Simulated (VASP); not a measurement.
Here is a VASP 6.6.1 calculation.

Contents of INCAR:

```
PREC = Accurate
ENCUT = 520
EDIFF = 1E-6
ISMEAR = -1
SIGMA = 0.02
LREAL = False
LASPH = True
NELM = 100
ALGO = Normal
ISIF = 2
LWAVE = False
LCHARG = False
LDIPOL = True
IDIPOL = 3
DIPOL = 0.5 0.5 0.315
NBANDS = 20
```

The input KPOINTS:

```
regular mesh
0
Gamma
  12 12 1
```

File POSCAR:

```
CdF2
1.0
    3.2190143105      0.0000000000      0.0000000000
   -1.6095071553      2.7877481680      0.0000000000
    0.0000000000      0.0000000000     28.5868290424
Cd F
1 2
Direct
    0.3333333333      0.6666666667      0.3148303013
    0.6666666667      0.3333333333      0.3578159784
    0.6666666667      0.3333333333      0.2718446241
```

Potentials or basis: VASP PAW LDA potentials, release 64 (Cd, F).

The run is started by

```bash
$ cat potpaw_LDA.64/Cd/POTCAR potpaw_LDA.64/F/POTCAR > POTCAR
$ mpirun -np 1 vasp_std > vasp.out
```

(1) What does it give for the largest force?

(2) What does it give for the band gap on the k mesh?

Results:

(1) 0.142 eV/Å.

(2) 3.02 eV (least direct gap 3.44 eV).

The LDA single point behind this (3 atoms in its input) needed 2 min (wall time) on one MPI rank of virtual AMD Turin. The host was shared with other jobs.
